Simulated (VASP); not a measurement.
Here is a VASP 6.6.1 calculation.

INCAR

```
SYSTEM = PbW2
  ALGO = Normal
  EDIFF = 1E-6
  ENCUT = 500
  GGA = PE
  GGA_COMPAT = .False.
  ISIF = 2
  ISMEAR = 0
  LASPH = .True.
  LCHARG = .False.
  LREAL = .False.
  LWAVE = .False.
  NBANDS = 28
  NELM = 120
  PREC = Accurate
  SIGMA = 0.2
```

KPOINTS

```
k-points
0
Gamma
  5 5 5
  0 0 0
```

Contents of POSCAR:

```
PbW2
1.0
    2.4591968996      1.4198179920      2.9960698806
   -2.4591968996      1.4198179920      2.9960698806
    0.0000000000     -2.8396359839      2.9960698806
Pb W
1 2
Direct
    0.0000000000      0.0000000000      0.0000000000
    0.6343618575      0.6343618575      0.6343618575
    0.3656381425      0.3656381425      0.3656381425
```

Potentials or basis: VASP PAW PBE potentials, release 64 (Pb_d, W_sv).

Command:

```sh
$ cat potpaw_PBE.64/Pb_d/POTCAR potpaw_PBE.64/W_sv/POTCAR > POTCAR
$ mpirun -np 1 vasp_std > vasp.out
```

Problem. Predict the band gap on the k mesh.

Solution. Zero (bands 21 and 22 overlap by 0.39 eV).

Problem. Predict the pressure.

Solution. 0.5 GPa.

Problem. Predict the largest force.

Solution. 0.100 eV/Å.

Stress tensor (GPa, compression positive):
```
0.37 0.00 0.00
0.00 0.37 0.00
0.00 0.00 0.68
```

Caveat: spin-orbit coupling is left out, which moves the levels of the heavy elements.

The PBE single point behind this (3 atoms in its input) took 33 s on one MPI rank of Intel Xeon (Emerald Rapids). The host was shared with other jobs, which can slow a run.
